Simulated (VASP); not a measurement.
# Mn (P6/mmm) in VASP: notebook

Runs on Mn. Level: RPBE. Tasks: single point.

Program: VASP 6.6.1. These are calculated values, not measurements. Logs are shortened: lines on timing, memory, paths and dates and some standing lists are left out, and cuts for length are marked.

### Step 1. The cell of the first run

It takes space group P6/mmm (No. 191, hexagonal). Conventional cell: a = 3.765 Å, b = 3.765 Å, c = 2.366 Å, α = 90.00°, β = 90.00°, γ = 120.00°. Mn (site symmetry 6/mmm) has 14 Mn at 2.37 to 2.48 Å within 3.1 Å. Within 2.9 Å of Mn (site symmetry -6m2) lie 11 Mn at 2.17 to 2.48 Å.

This isn't the form of Mn at room conditions, which is a 58-atom cubic cell.

### Step 2. Single point, RPBE, collinear spin (9.68 Å³/atom)

Input file INCAR:

```
  ALGO = Normal
  EDIFF = 1E-6
  ENCUT = 500
  GGA = RP
  GGA_COMPAT = F
  ISIF = 2
  ISMEAR = -1
  ISPIN = 2
  LASPH = T
  LCHARG = F
  LMAXMIX = 4
  LORBIT = 11
  LREAL = F
  LWAVE = F
  MAGMOM = 0.397 -0.116 -0.116
  NBANDS = 30
  NELM = 200
  PREC = Accurate
  SIGMA = 0.05
```

Input file KPOINTS:

```
k-points
0
Gamma
  10 10 14
```

Input file POSCAR:

```
Mn
1.0
    3.7654071730      0.0000000000      0.0000000000
   -1.8827035865      3.2609382674      0.0000000000
    0.0000000000      0.0000000000      2.3661979696
Mn
3
Direct
    0.0000000000      1.0000000000      0.0000000000
    0.3333333333      0.6666666667      0.5000000000
    0.6666666667      0.3333333333      0.5000000000
```

Potentials or basis: VASP PAW PBE potentials, release 64 (Mn_pv).

Command:

```
> cat potpaw_PBE.64/Mn_pv/POTCAR > POTCAR
> mpirun -np 1 vasp_std > vasp.out
```

OUTCAR:

```text
EDIFF = 1E-6
   ENCUT = 500
   GGA = RP
   ISIF = 2
   ISMEAR = -1
   ISPIN = 2
   LASPH = T
   LORBIT = 11
   LREAL = F
   NELM = 200
   PREC = Accurate

 ion  position               nearest neighbor table
   1  0.000  0.000  0.000-   2 2.48   3 2.48   2 2.48   3 2.48   2 2.48   2 2.48   3 2.48   3 2.48
                             3 2.48   3 2.48   2 2.48   2 2.48
   2  0.333  0.667  0.500-   3 2.17   3 2.17   3 2.17   1 2.48   1 2.48   1 2.48   1 2.48   1 2.48
                             1 2.48
   3  0.667  0.333  0.500-   2 2.17   2 2.17   2 2.17   1 2.48   1 2.48   1 2.48   1 2.48   1 2.48
                             1 2.48

  LATTYP: Found a hexagonal cell.
 ALAT       =     3.7654071730
 C/A-ratio  =     0.6284042763

  Lattice vectors:

 A1 = (   3.7654071730,   0.0000000000,   0.0000000000)
 A2 = (  -1.8827035865,   3.2609382674,   0.0000000000)
 A3 = (   0.0000000000,   0.0000000000,   2.3661979696)

Analysis of symmetry for initial positions (statically):
=====================================================================
 Subroutine PRICEL returns:
 Original cell was already a primitive cell.

 Routine SETGRP: Setting up the symmetry group for a
 hexagonal supercell.

 Subroutine GETGRP returns: Found 24 space group operations
 (whereof 24 operations were pure point group operations)
 out of a pool of 24 trial point group operations.

The static configuration has the point symmetry D_6h.

Analysis of symmetry for dynamics (positions and initial velocities):
=====================================================================
 Subroutine PRICEL returns:
 Original cell was already a primitive cell.

 Routine SETGRP: Setting up the symmetry group for a
 hexagonal supercell.

 Subroutine GETGRP returns: Found 24 space group operations
 (whereof 24 operations were pure point group operations)
 out of a pool of 24 trial point group operations.

The dynamic configuration has the point symmetry D_6h.

Analysis of structural, dynamic, and magnetic symmetry:
=====================================================================
 Subroutine PRICEL returns:
 Original cell was already a primitive cell.

 Routine SETGRP: Setting up the symmetry group for a
 hexagonal supercell.

 Subroutine GETGRP returns: Found 24 space group operations
 (whereof 24 operations were pure point group operations)
 out of a pool of 24 trial point group operations.

The overall configuration has the point symmetry D_6h.

 Subroutine INISYM returns: Found 24 space group operations
 (whereof 24 operations are pure point group operations),
 and found     1 'primitive' translations

----------------------------------------------------------------------------------------

                                     Primitive cell

  volume of cell :      29.0540

  direct lattice vectors                    reciprocal lattice vectors
     3.765407173  0.000000000  0.000000000     0.265575529  0.153330103  0.000000000
    -1.882703586  3.260938267  0.000000000     0.000000000  0.306660206  0.000000000
     0.000000000  0.000000000  2.366197970     0.000000000  0.000000000  0.422618907

  length of vectors
     3.765407173  3.765407173  2.366197970     0.306660206  0.306660206  0.422618907

  position of ions in fractional coordinates (direct lattice)
     0.000000000  0.000000000  0.000000000
     0.333333333  0.666666667  0.500000000
     0.666666667  0.333333333  0.500000000

  ion indices of the primitive-cell ions
   primitive index   ion index
                 1           1
                 2           2
                 3           3

----------------------------------------------------------------------------------------

 KPOINTS: k-points

Automatic generation of k-mesh.
 Grid dimensions read from file:
 generate k-points for:   10   10   14

 Generating k-lattice:

  Cartesian coordinates                     Fractional coordinates (reciprocal lattice)
     0.026557553  0.015333010  0.000000000     0.100000000  0.000000000  0.000000000
     0.000000000  0.030666021  0.000000000     0.000000000  0.100000000  0.000000000
     0.000000000  0.000000000  0.030187065     0.000000000  0.000000000  0.071428571

  Length of vectors
     0.030666021  0.030666021  0.030187065

  Shift w.r.t. Gamma in fractional coordinates (k-lattice)
     0.000000000  0.000000000  0.000000000

 Subroutine IBZKPT returns following result:
 ===========================================

 Found    112 irreducible k-points:

 Following reciprocal coordinates:
            Coordinates               Weight
  0.000000  0.000000  0.000000      1.000000
  0.100000  0.000000  0.000000      6.000000
  0.200000  0.000000  0.000000      6.000000
  0.300000  0.000000  0.000000      6.000000
  0.400000  0.000000  0.000000      6.000000
  0.500000  0.000000  0.000000      3.000000
[... 16 lines left out ...]
  0.300000  0.100000  0.071429     24.000000
  0.400000  0.100000  0.071429     24.000000
 [... further k-points ...]
   k-points           NKPTS =    112   k-points in BZ     NKDIM =    112   number of bands    NBANDS=     30
   number of dos      NEDOS =    301   number of ions     NIONS =      3
   total plane-waves  NPLWV =  14112
   dimension x,y,z NGX =    28 NGY =   28 NGZ =   18
   dimension x,y,z NGXF=    56 NGYF=   56 NGZF=   36
   ions per type =               3
   NGX,Y,Z   is equivalent  to a cutoff of  12.36, 12.36, 12.65 a.u.
   NGXF,Y,Z  is equivalent  to a cutoff of  24.72, 24.72, 25.29 a.u.
 SYSTEM =  unknown system
   PREC   = accura    normal or accurate (medium, high low for compatibility)
   ISTART =      0    job   : 0-new  1-cont  2-samecut
   ICHARG =      2    charge: 1-file 2-atom 10-const
   ISPIN  =      2    spin polarized calculation?
   LNONCOLLINEAR =      F non collinear calculations
   LSORBIT =      F    spin-orbit coupling
   LASPH  =      T    aspherical Exc in radial PAW
   ENCUT  =  500.0 eV  36.75 Ry    6.06 a.u.   6.87  6.87  4.31*2*pi/ulx,y,z
   NELM   =    200;   NELMIN=  2; NELMDL= -5     # of ELM steps
   EDIFF  = 0.1E-05   stopping-criterion for ELM
   LREAL  =      F    real-space projection
   EDIFFG = 0.1E-04   stopping-criterion for IOM
   NSW    =      0    number of steps for IOM
   IBRION =     -1    ionic relax: 0-MD 1-quasi-New 2-CG
   NFREE  =      0    steps in history (QN), initial steepest desc. (CG)
   ISIF   =      2    stress and relaxation
   ISYM   =      2    0-nonsym 1-usesym 2-fastsym
   POTIM  = 0.5000    time-step for ionic-motion
   TEBEG  =    0.0;   TEEND  =   0.0 temperature during run
   PSTRESS=    0.0 pullay stress
   NELECT =      39.0000    total number of electrons
   NUPDOWN=      -1.0000    fix difference up-down
   EMIN   =  10.00;   EMAX   =-10.00  energy-range for DOS
   EFERMI =   0.00;   METHOD = LEGACY
   ISMEAR =    -1;   SIGMA  =   0.05  broadening in eV -4-tet -1-fermi 0-gaus
   EFERMI_NEDOS =   21; number of points for ismear=-14 and -15
   IALGO  =     38    algorithm
   IMIX   =      4    mixing-type and parameters
     AMIX     =   0.40;   BMIX     =  1.00
     AMIX_MAG =   1.60;   BMIX_MAG =  1.00
  volume/ion in A,a.u.               =       9.68        65.36
  Fermi-wavevector in a.u.,A,eV,Ry     =   1.805903  3.412662 44.372501  3.261287
  Thomas-Fermi vector in A             =   2.865505
   LORBIT       =     11    0 simple, 1 ext, 2 COOP (PROOUT), +10 PAW based schemes
   GGA     = RP    functional components
   LHFCALC =     F    Hartree Fock is set to
   AEXX    =    0.0000 exact exchange contribution
   IVDW    =     0    specifies the selected vdW correction
   LEPSILON=     F    determine dielectric tensor
   LRPA    =     F    only Hartree local field effects (RPA)
 spin polarized calculation
  energy-cutoff  :      500.00
  volume of cell :       29.05
 maximum number of plane-waves:       762
 NGX is ok and might be reduce to    28

 number of electron      38.9999989 magnetization       0.0002421

 Free energy of the ion-electron system (eV)
  ---------------------------------------------------
  ext. energy  EPLUGINS =         0.00000000
  ---------------------------------------------------
  free energy    TOTEN  =       -24.57629093 eV

  energy without entropy =      -24.55422099  energy(sigma->0) =      -24.56525596

 E-fermi :  12.0780     XC(G=0): -14.5256

 val. band max:       12.0773329280   @ k =   0.3000   0.1000   0.4286
 cond. band min:      12.0883029366   @ k =   0.0000   0.0000   0.0714
 fundamental gap:      0.0109700086
 Fermi energy:        12.0779921713

 spin component 1

 k-point     1 :       0.0000    0.0000    0.0000
  band No.  band energies     occupation
      1     -36.3975      1.00000
      2     -36.3975      1.00000
      3     -35.9534      1.00000
      4     -35.9534      1.00000
      5     -35.7581      1.00000
      6     -35.5013      1.00000
[... 781 lines left out ...]
     29      29.2206      0.00000
     30      31.0615      0.00000

 [... further k-points ...]

 spin component 2

 k-point     1 :       0.0000    0.0000    0.0000
  band No.  band energies     occupation
      1     -36.3976      1.00000
      2     -36.3976      1.00000
      3     -35.9530      1.00000
      4     -35.9530      1.00000
      5     -35.7581      1.00000
      6     -35.5015      1.00000
[... 781 lines left out ...]
     29      29.2207      0.00000
     30      31.0615      0.00000

 [... further k-points ...]

------------------------ aborting loop because EDIFF is reached ----------------------------------------

  FORCE on cell =-STRESS in cart. coord.  units (eV):
  Direction    XX          YY          ZZ          XY          YZ          ZX
  --------------------------------------------------------------------------------------
  -------------------------------------------------------------------------------------
  Total        8.1363327      8.1363327      7.5303032      0.0000000     -0.0000000      0.0000000
  in kB      448.6768696    448.6768696    415.2574600      0.0000000     -0.0000000      0.0000000
  external PRESSURE =     437.5370664 kB  Pullay stress =       0.0000000 kB

 VOLUME and BASIS-vectors are now :
 -----------------------------------------------------------------------------
  energy-cutoff  :      500.00
  volume of cell :       29.05
      direct lattice vectors                 reciprocal lattice vectors
     3.765407173  0.000000000  0.000000000     0.265575529  0.153330103  0.000000000
    -1.882703586  3.260938267  0.000000000     0.000000000  0.306660206  0.000000000
     0.000000000  0.000000000  2.366197970     0.000000000  0.000000000  0.422618907

 POSITION                                       TOTAL-FORCE (eV/Angst)
 -----------------------------------------------------------------------------------
      0.00000      0.00000      0.00000        -0.000000      0.000000      0.000000
     -0.00000      2.17396      1.18310        -0.000000     -0.000000      0.000000
      1.88270      1.08698      1.18310         0.000000      0.000000     -0.000000
 -----------------------------------------------------------------------------------
    total drift:                               -0.000000      0.000000     -0.000000

  FREE ENERGIE OF THE ION-ELECTRON SYSTEM (eV)
  ---------------------------------------------------
  free  energy   TOTEN  =       -24.5762909283 eV

  energy  without entropy=      -24.5542209943  energy(sigma->0) =      -24.56525596

 total charge

# of ion       s       p       d       tot
------------------------------------------
    1        0.446   6.456   5.254  12.156
    2        0.477   6.478   5.322  12.276
    3        0.477   6.478   5.322  12.276
--------------------------------------------------
tot          1.399  19.412  15.898  36.708

 magnetization (x)

# of ion       s       p       d       tot
------------------------------------------
    1        0.000   0.000   0.000   0.001
    2       -0.000  -0.000  -0.000  -0.000
    3       -0.000  -0.000  -0.000  -0.000
--------------------------------------------------
tot         -0.000  -0.000   0.000   0.000
```

Run time: 5.1 min. Hardware: 1 thread of Oxide Virtual Turin-like, shared host; peak memory 0.2 GiB.

Results:

| Quantity | Value |
| --- | --- |
| Free energy | -24.5763 eV |
| Pressure | 43.8 GPa |
| Net moment | 0.00 μB per cell |
| Valence electrons inside the program's atomic spheres | Mn 12.16, 12.28 (each value once) |

Levels at points of the mesh, in eV from the Fermi level:
Spin up:
| k point | band 17 | band 18 | band 19 | band 20 | band 21 | band 22 |
| --- | --- | --- | --- | --- | --- | --- |
| (0.00, 0.00, 0.00) | -1.25 | -0.62 | -0.62 | -0.11 | -0.11 | 0.01 |
| (0.50, 0.00, 0.00) | -1.25 | -1.11 | 0.08 | 0.17 | 1.43 | 1.51 |
| (0.00, 0.00, 0.50) | -0.77 | -0.72 | -0.72 | 1.64 | 1.64 | 2.08 |
| (0.50, 0.00, 0.50) | -0.76 | -0.72 | 0.13 | 0.50 | 1.31 | 1.81 |
Spin down:
| k point | band 17 | band 18 | band 19 | band 20 | band 21 | band 22 |
| --- | --- | --- | --- | --- | --- | --- |
| (0.00, 0.00, 0.00) | -1.25 | -0.62 | -0.62 | -0.11 | -0.11 | 0.01 |
| (0.50, 0.00, 0.00) | -1.25 | -1.11 | 0.08 | 0.18 | 1.43 | 1.51 |
| (0.00, 0.00, 0.50) | -0.77 | -0.72 | -0.72 | 1.64 | 1.64 | 2.08 |
| (0.50, 0.00, 0.50) | -0.76 | -0.72 | 0.13 | 0.50 | 1.31 | 1.81 |

Caveat: the cell stands under pressure; the PAW data sets were made with another functional, which shifts forces and pressure a little.

### Step 3. Single point, RPBE, collinear spin (10.12 Å³/atom)

This run uses another cell than the first one, of 10.12 Å³/atom.

Input file INCAR:

```
  PREC = Accurate
  ENCUT = 500
  EDIFF = 1E-6
  ISMEAR = -1
  SIGMA = 0.05
  LREAL = False
  LASPH = True
  NELM = 200
  ALGO = Normal
  ISIF = 2
  LWAVE = False
  LCHARG = False
  ISPIN = 2
  MAGMOM = 0.397 -0.116 -0.116
  LORBIT = 11
  LMAXMIX = 4
  GGA = RP
  NBANDS = 30
  GGA_COMPAT = False
```

Input file KPOINTS:

```
Automatic mesh
0
Gamma
  10 10 14
```

Input file POSCAR:

```
Mn
1.0
    3.8216155669      0.0000000000      0.0000000000
   -1.9108077834      3.3096161644      0.0000000000
    0.0000000000      0.0000000000      2.4015195647
Mn
3
Direct
    0.0000000000      1.0000000000      0.0000000000
    0.3333333333      0.6666666667      0.5000000000
    0.6666666667      0.3333333333      0.5000000000
```

Potentials or basis: VASP PAW PBE potentials, release 64 (Mn_pv).

Command:

```
> cat potpaw_PBE.64/Mn_pv/POTCAR > POTCAR
> mpirun -np 1 vasp_std > vasp.out
```

Wall time 4.7 min (1 thread of Oxide Virtual Turin-like, shared host); peak memory 0.21 GiB.

Results (log left out):

```
Free energy                                           : -24.8631 eV
Pressure                                              : 25.8 GPa
Net moment                                            : 0.00 μB per cell
Valence electrons inside the program's atomic spheres : Mn 12.05, 12.17 (each value once)
```

Stress tensor (GPa, compression positive):
```
26.48  0.00  0.00
 0.00 26.48  0.00
 0.00  0.00 24.50
```

Levels at points of the mesh, in eV from the Fermi level:
Spin up:
```
           k point  band 16  band 17  band 18  band 19  band 20  band 21  band 22  band 23
(0.00, 0.00, 0.00)    -1.79    -1.17    -0.57    -0.57    -0.09    -0.09     0.03     0.03
(0.50, 0.00, 0.00)    -1.63    -1.18    -1.03     0.08     0.17     1.34     1.40     1.55
(0.00, 0.00, 0.50)    -0.74    -0.74    -0.66    -0.66     1.54     1.54     1.95     1.95
(0.50, 0.00, 0.50)    -1.45    -0.73    -0.67     0.07     0.48     1.25     1.71     1.92
```
Spin down:
```tsv
k point	band 16	band 17	band 18	band 19	band 20	band 21	band 22	band 23
(0.00, 0.00, 0.00)	-1.79	-1.17	-0.57	-0.57	-0.09	-0.09	0.03	0.03
(0.50, 0.00, 0.00)	-1.63	-1.18	-1.03	0.08	0.17	1.34	1.40	1.55
(0.00, 0.00, 0.50)	-0.74	-0.74	-0.66	-0.66	1.54	1.54	1.95	1.95
(0.50, 0.00, 0.50)	-1.45	-0.73	-0.67	0.07	0.48	1.25	1.71	1.92
```

Caveat: the cell stands under pressure; the PAW data sets were made with another functional, which shifts forces and pressure a little.

### Step 4. Single point, RPBE, collinear spin (10.57 Å³/atom)

This run uses another cell than the first one, of 10.57 Å³/atom.

Input file INCAR:

```
ALGO = Normal
EDIFF = 1E-6
ENCUT = 500
GGA = RP
GGA_COMPAT = F
ISIF = 2
ISMEAR = -1
ISPIN = 2
LASPH = T
LCHARG = T
LELF = T
LMAXMIX = 4
LORBIT = 11
LREAL = F
LVHAR = T
LWAVE = F
MAGMOM = 0.397 -0.116 -0.116
NBANDS = 30
NELM = 200
PREC = Accurate
SIGMA = 0.05
```

Input file KPOINTS:

```
k-points
0
Gamma
  10 10 14
```

Input file POSCAR:

```
Mn
1.0
    3.8762174520      0.0000000000      0.0000000000
   -1.9381087260      3.3569027840      0.0000000000
    0.0000000000      0.0000000000      2.4358316228
Mn
3
Direct
    0.0000000000      1.0000000000      0.0000000000
    0.3333333333      0.6666666667      0.5000000000
    0.6666666667      0.3333333333      0.5000000000
```

Command:

```
> cat potpaw_PBE.64/Mn_pv/POTCAR > POTCAR
> mpirun -np 1 vasp_std > vasp.out
```

It took 5.7 min on 1 thread of Oxide Virtual Turin-like, shared host; peak memory 0.21 GiB.

Results (log left out):

* Free energy: -25.0171 eV
* Pressure: 11.4 GPa
* Net moment: 0.00 μB per cell
* Valence electrons inside the program's atomic spheres: Mn 11.96, 12.07 (each value once)

Stress tensor (GPa, compression positive):
```
11.72  0.00  0.00
 0.00 11.72  0.00
 0.00  0.00 10.84
```

Levels at points of the mesh, in eV from the Fermi level:
Spin up:
| k point | band 16 | band 17 | band 18 | band 19 | band 20 | band 21 | band 22 | band 23 |
| --- | --- | --- | --- | --- | --- | --- | --- | --- |
| (0.00, 0.00, 0.00) | -1.70 | -1.11 | -0.53 | -0.53 | -0.07 | -0.07 | 0.03 | 0.03 |
| (0.50, 0.00, 0.00) | -1.53 | -1.12 | -0.96 | 0.09 | 0.17 | 1.25 | 1.30 | 1.46 |
| (0.00, 0.00, 0.50) | -0.70 | -0.70 | -0.61 | -0.61 | 1.45 | 1.45 | 1.84 | 1.84 |
| (0.50, 0.00, 0.50) | -1.35 | -0.70 | -0.62 | 0.02 | 0.45 | 1.20 | 1.61 | 1.80 |
Spin down:
| k point | band 17 | band 18 | band 19 | band 20 | band 21 | band 22 |
| --- | --- | --- | --- | --- | --- | --- |
| (0.00, 0.00, 0.00) | -1.11 | -0.53 | -0.53 | -0.07 | -0.07 | 0.03 |
| (0.50, 0.00, 0.00) | -1.12 | -0.96 | 0.09 | 0.17 | 1.25 | 1.30 |
| (0.00, 0.00, 0.50) | -0.70 | -0.61 | -0.61 | 1.45 | 1.45 | 1.84 |
| (0.50, 0.00, 0.50) | -0.70 | -0.62 | 0.02 | 0.45 | 1.20 | 1.61 |

Caveat: the cell stands under pressure; the PAW data sets were made with another functional, which shifts forces and pressure a little.

### Step 5. The runs side by side

```tsv
cell	gap on the mesh (eV)	pressure (GPa)	moment (μB)
a = 3.765, b = 3.765, c = 2.366 Å, angles 90.0, 90.0, 120.0°, 3 atoms	none	43.8	0.00
a = 3.822, b = 3.822, c = 2.402 Å, angles 90.0, 90.0, 120.0°, 3 atoms	none	25.8	0.00
a = 3.876, b = 3.876, c = 2.436 Å, angles 90.0, 90.0, 120.0°, 3 atoms	none	11.4	0.00
```

Alike in all rows: task single point; level RPBE; potentials or basis VASP PAW PBE potentials, release 64 (Mn_pv); spin collinear; k mesh 10 × 10 × 14; cutoff (eV) 500; smearing fermi-dirac 0.05 eV.

Caveats: the cell stands under pressure; the PAW data sets were made with another functional, which shifts forces and pressure a little.

Absolute energies hang on the potentials; compare differences alone.

The gap in the log of VASP goes by the Fermi energy; the results here count the filled bands.